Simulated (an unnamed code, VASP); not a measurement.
# NbN: VASP beside the unnamed code

```
Nb N
1.0
     0.00000    2.12866    2.19450
     2.12866    0.00000    2.19450
     2.12866    2.12866    0.00000
Nb N
1 1
Cartesian
  2.1287 2.1287 2.1945
  0.0000 0.0000 0.0000
```

Change from the starting cell: equal xx and yy strain of -3 %, crystal datasets.

Alike in both runs: task electric field gradients; functional LDA; k mesh 13 × 13 × 13; occupations fermi-dirac, width 0.08 eV; no spin polarisation.

|  | VASP | unnamed code |
| --- | --- | --- |
| version | VASP 6.6.1 | unnamed code |
| potentials or method | VASP PAW LDA potentials, release 64 (Nb_sv, N), cutoff 520 eV | all-electron PAW with datasets made for the crystal, scalar-relativistic |

VASP gave:

```
pressure (GPa)                                                : 15.4
traceless stress, the component that is largest in VASP (GPa) : -15.10
size of Vzz on the site where it differs most (V/Å²)          : 62.6
```

Question: Which values does the unnamed code return?

Answer: Pressure (GPa): 15.3; traceless stress, the component that is largest in VASP (GPa): -15.09; size of Vzz on the site where it differs most (V/Å²): 61.9.

LDA's correlation is that of Perdew and Zunger in VASP and of Perdew and Wang (1992) in the unnamed code. The unnamed code ran all-electron here, and VASP with PAW potentials.

Time and hardware:

- unnamed code: 11 s of wall time on 1 thread of an Intel Xeon 6975P-C (Granite Rapids), started by `dft run input.yaml --threads 1 --pin off --max-ram 3072MiB --backend cpu --events-out ev --progress --plain --runs-dir out`.

Each run was timed once on a host shared with other jobs, which can slow it. A time includes anything else that the run computed. The unnamed code was a development build.
